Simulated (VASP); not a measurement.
# AlB3P4 (P-43m) in VASP: further runs, part 2 of 2

VASP 6.6.1.

## (4) Single point, PBE

This run uses another cell than the first one, of 13.98 Å³/atom.

INCAR

```
  ALGO = Normal
  EDIFF = 1E-6
  ENCUT = 500
  GGA = PE
  GGA_COMPAT = F
  ISIF = 2
  ISMEAR = 0
  LASPH = T
  LCHARG = T
  LELF = T
  LREAL = F
  LVHAR = T
  LWAVE = F
  NBANDS = 26
  NELM = 120
  PREC = Accurate
  SIGMA = 0.1
```

KPOINTS

```
k-points
0
Gamma
  4 4 4
```

POSCAR

```
AlB3P4
1.0
    4.8176712053      0.0000000000      0.0000000000
    0.0000000000      4.8176712053      0.0000000000
    0.0000000000      0.0000000000      4.8176712053
Al B P
1 3 4
Direct
    0.0000000000      0.0000000000      0.0000000000
    0.0000000000      0.5000000000      0.5000000000
    0.5000000000      0.5000000000      0.0000000000
    0.5000000000      0.0000000000      0.5000000000
    0.2687133186      0.7312866814      0.7312866814
    0.7312866814      0.7312866814      0.2687133186
    0.7312866814      0.2687133186      0.7312866814
    0.2687133186      0.2687133186      0.2687133186
```

On the command line:

```bash
> cat potpaw_PBE.64/Al/POTCAR potpaw_PBE.64/B/POTCAR potpaw_PBE.64/P/POTCAR > POTCAR
> mpirun -np 1 vasp_std > vasp.out
```

Run time: 55 s. Hardware: 1 thread of AMD EPYC, shared host; peak memory 0.18 GiB.

It converged, with:

- Free energy: -47.0935 eV
- Pressure: -0.4 GPa
- Largest force: 0.081 eV/Å
- Band gap on the k mesh: 0.93 eV

Forces in eV/Å, atoms in the order of the input:
```
Al   0.000  0.000  0.000
B    0.000  0.000  0.000
B    0.000  0.000  0.000
B    0.000  0.000  0.000
P   -0.047  0.047  0.047
P    0.047  0.047 -0.047
P    0.047 -0.047  0.047
P   -0.047 -0.047 -0.047
```

Levels at points of the mesh, in eV from the valence-band top:
```tsv
k point	band 12	band 13	band 14	band 15	band 16	band 17	band 18	band 19	band 20	band 21
(0.00, 0.00, 0.00)	-3.79	-3.79	0.00	0.00	0.00	0.93	1.11	1.11	1.11	1.37
(0.50, 0.00, 0.00)	-3.34	-3.14	-3.14	-1.69	-1.69	1.42	1.73	3.40	4.46	4.96
(0.50, 0.50, 0.00)	-4.12	-2.86	-2.05	-1.23	-1.23	2.93	2.93	3.28	3.73	5.24
(0.50, 0.50, 0.50)	-1.96	-1.96	-0.88	-0.88	-0.88	2.21	2.21	2.21	3.95	3.95
```

A k mesh can miss the band edges.

## (5) Relaxation of cell and atoms, PBE

This run uses another cell than the first one, of 13.80 Å³/atom.

INCAR

```
PREC     = Accurate       # precision mode
ENCUT    = 500            # plane-wave cutoff, eV
EDIFF    = 1E-7           # SCF threshold, eV
ISMEAR   = 0              # smearing method
SIGMA    = 0.2            # smearing width, eV
LREAL    = F              # projectors in reciprocal space
LASPH    = T              # aspherical terms in the spheres
NELM     = 120            # most SCF steps
ALGO     = Normal         # electronic algorithm
ISIF     = 3              # what is computed and relaxed
LWAVE    = F              # write WAVECAR
LCHARG   = F              # write CHGCAR
GGA      = PE             # functional
IBRION   = 2              # ionic algorithm
NSW      = 36             # ionic steps
EDIFFG   = -0.08          # ionic threshold
GGA_COMPAT= F            
NELMIN   = 4
```

KPOINTS

```
regular mesh
0
Gamma
  4 4 4
```

POSCAR

```
AlB3P4
1.0
    4.7976776800      0.0000000000      0.0000000000
    0.0000000000      4.7976776800      0.0000000000
    0.0000000000      0.0000000000      4.7976776800
Al B P
1 3 4
Direct
    0.0000000000      0.0000000000      0.0000000000
    0.0000000000      0.5000000000      0.5000000000
    0.5000000000      0.5000000000      0.0000000000
    0.5000000000      0.0000000000      0.5000000000
    0.2526776800      0.7473223200      0.7473223200
    0.7473223200      0.7473223200      0.2526776800
    0.7473223200      0.2526776800      0.7473223200
    0.2526776800      0.2526776800      0.2526776800
```

On the command line:

```bash
> cat potpaw_PBE.64/Al/POTCAR potpaw_PBE.64/B/POTCAR potpaw_PBE.64/P/POTCAR > POTCAR
> mpirun -np 1 vasp_std > vasp.out
```

Wall time 2.1 min (1 thread of Intel Xeon 8481C, shared host); peak memory 0.21 GiB.

Results (log left out):

- Free energy: -47.0938 eV
- Relaxed volume: 13.94 Å³/atom
- Relaxed cell: a = 4.814 Å, b = 4.814 Å, c = 4.814 Å, α = 90.00°, β = 90.00°, γ = 90.00°
- Space group after relaxing (to 0.1 Å): P-43m (No. 215)
- Energy gained by relaxing: 142.4 meV/atom
- Ionic steps: 6
- Pressure after relaxing: 0.0 GPa
- Largest force after relaxing: 0.004 eV/Å
- Band gap on the k mesh: 0.96 eV

Forces in eV/Å, atoms in the order of the input:
```
Al   0.000  0.000  0.000
B    0.000  0.000  0.000
B    0.000  0.000  0.000
B    0.000  0.000  0.000
P    0.003 -0.003 -0.003
P   -0.003 -0.003  0.003
P   -0.003  0.003 -0.003
P    0.003  0.003  0.003
```

Step by step:
```tsv
step	energy change (eV)	largest force (eV/Å)	pressure (GPa)	volume (Å³)
1	0.0000	4.4606	5.55	110.43
2	-0.5611	2.2278	-7.38	118.26
3	-1.1015	0.1431	-3.43	114.79
4	-1.1016	0.2151	-3.30	114.70
5	-1.1346	0.0735	1.27	110.44
6	-1.1394	0.0045	0.01	111.54
```

Final structure:
```yaml
crystal:
  lattice:
    - [4.81363, 0.00000, 0.00000]
    - [0.00000, 4.81363, 0.00000]
    - [0.00000, 0.00000, 4.81363]
  atoms:
    - { symbol: Al, position: [0.00000, 0.00000, 0.00000] }
    - { symbol: B, position: [0.00000, 0.50000, 0.50000] }
    - { symbol: B, position: [0.50000, 0.50000, 0.00000] }
    - { symbol: B, position: [0.50000, 0.00000, 0.50000] }
    - { symbol: P, position: [0.26840, 0.73160, 0.73160] }
    - { symbol: P, position: [0.73160, 0.73160, 0.26840] }
    - { symbol: P, position: [0.73160, 0.26840, 0.73160] }
    - { symbol: P, position: [0.26840, 0.26840, 0.26840] }
```

Levels at points of the mesh, in eV from the valence-band top:
```csv
k point,band 12,band 13,band 14,band 15,band 16,band 17,band 18,band 19,band 20,band 21
"(0.00, 0.00, 0.00)",-3.78,-3.78,0.00,0.00,0.00,0.96,1.12,1.12,1.12,1.36
"(0.50, 0.00, 0.00)",-3.34,-3.13,-3.13,-1.70,-1.70,1.43,1.73,3.42,4.46,4.96
"(0.50, 0.50, 0.00)",-4.13,-2.85,-2.05,-1.23,-1.23,2.94,2.94,3.29,3.73,5.26
"(0.50, 0.50, 0.50)",-1.95,-1.95,-0.89,-0.89,-0.89,2.23,2.23,2.23,3.96,4.16
```

A k mesh can miss the band edges.

## (6) Summary

```tsv
task	cell	smearing	gap on the mesh (eV)	pressure (GPa)	largest force (eV/Å)
single point	a = 4.824 Å, 8 atoms, atomic positions A	gaussian 0.2 eV	0.96	-0.8	0.01
single point	a = 4.818 Å, 8 atoms, atomic positions B	gaussian 0.2 eV	0.93	-0.4	0.08
single point	a = 4.818 Å, 8 atoms, atomic positions B	gaussian 0.1 eV	0.93	-0.4	0.08
relaxation of cell and atoms	relaxed from a = 4.798 Å, 8 atoms, atomic positions C	gaussian 0.2 eV	0.96	0.0	-
```

Alike in all rows: level PBE; potentials or basis VASP PAW PBE potentials, release 64 (Al, B, P); no spin polarisation; k mesh 4 × 4 × 4; cutoff (eV) 500.

Total energies depend on the potentials used, so only differences within one code and one set of settings carry meaning.
